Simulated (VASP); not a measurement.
ReS3, 4 atoms in the cell. Symmetry: P4/mmm, No. 123, tetragonal system. The conventional cell has a = 3.677 Å, b = 3.677 Å, c = 7.962 Å, α = 90.00°, β = 90.00°, γ = 90.00°. Within 2.7 Å of Re (site symmetry 4/mmm) lie 2 S at 2.03 Å. Within 2.6 Å of S (site symmetry 4mm) lie 1 S at 1.96 Å and 1 Re at 2.03 Å. Within 2.6 Å of S (site symmetry 4/mmm) lie 2 S at 1.96 Å. The cell was generated, and may not be a known phase.

```yaml
Program: VASP 6.6.1
Task: relaxation of cell and atoms
Functional: PBE
Potentials_or_basis: VASP PAW PBE potentials, release 64 (Re, S)
Cutoff: 520 eV
k_mesh: 4 × 4 × 2
Occupations: gaussian, width 0.15 eV
Spin: collinear spin
Starting_moments: "[1.0, 0.0, 0.0, 0.0] μB"
Dipole_correction: no
Second_try: crashed
Further_INCAR_settings: ALGO = All; EDIFF = 1e-07; IBRION = 2; EDIFFG = -0.08; NSW = 36; ISIF = 3
```

Potentials or basis: VASP PAW PBE potentials, release 64 (Re, S).

Launch:

```console
$ cat potpaw_PBE.64/Re/POTCAR potpaw_PBE.64/S/POTCAR > POTCAR
$ mpirun -np 4 vasp_std > vasp.out
```

Hardware: 4 MPI ranks on Intel(R) Xeon(R) Platinum 8259CL CPU @ 2.50GHz (Skylake/Cascade Lake), with other jobs on the host.

Estimate the wall time of this run.

Run time: 57 min on 4 MPI ranks on Intel(R) Xeon(R) Platinum 8259CL CPU @ 2.50GHz (Skylake/Cascade Lake), on a shared host, peak memory 0.31 GiB a rank. Counts: scf iterations 1843, k points 12, ion steps 33.
